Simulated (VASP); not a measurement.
## Ge: single point with PBEsol

The system is Ge, a slab with vacuum.

```
CELL_PARAMETERS angstrom
3.30758 0.00000 0.00000
-1.65379 2.86445 0.00000
0.00000 0.00000 12.51213
ATOMIC_POSITIONS crystal
Ge 0.33333 0.66667 0.00000
Ge 0.66667 0.33333 0.00000
```

This cell differs from its parent crystal: C replaced by Ge, lengths x 1.347, strained.

```
Program             : VASP 6.6.1
Task                : single point
Functional          : PBEsol
Potentials or basis : VASP PAW PBE potentials, release 64 (Ge_d)
Cutoff              : 500 eV
k mesh              : 6 × 6 × 2
Occupations         : gaussian, width 0.1 eV
Spin                : no spin polarisation
```

```json
{"Band gap on the k mesh": "zero (filled and empty bands touch)"}
```

Levels at points of the mesh, in eV from the Fermi level:
| k point | band 11 | band 12 | band 13 | band 14 | band 15 | band 16 | band 17 | band 18 |
| --- | --- | --- | --- | --- | --- | --- | --- | --- |
| (0.00, 0.00, 0.00) | -15.38 | -5.30 | -0.15 | -0.15 | 2.38 | 4.02 | 4.50 | 5.28 |
| (0.50, 0.00, 0.00) | -11.67 | -10.04 | -3.43 | -1.64 | 0.82 | 2.55 | 6.65 | 6.96 |
| (0.00, 0.00, 0.50) | -15.38 | -5.30 | -0.15 | -0.15 | 2.44 | 3.52 | 5.28 | 5.28 |
| (0.50, 0.00, 0.50) | -11.67 | -10.04 | -3.43 | -1.64 | 0.82 | 2.55 | 6.69 | 7.03 |

It took 62 s on 1 thread of Intel Xeon 8259CL (shared host), peak memory 0.22 GiB.

Caveat: the k points lie up to 0.37 Å⁻¹ apart; the cell differs from its parent crystal (C replaced by Ge, lengths x 1.347, strained); there is no dipole correction, which matters where the two faces differ.
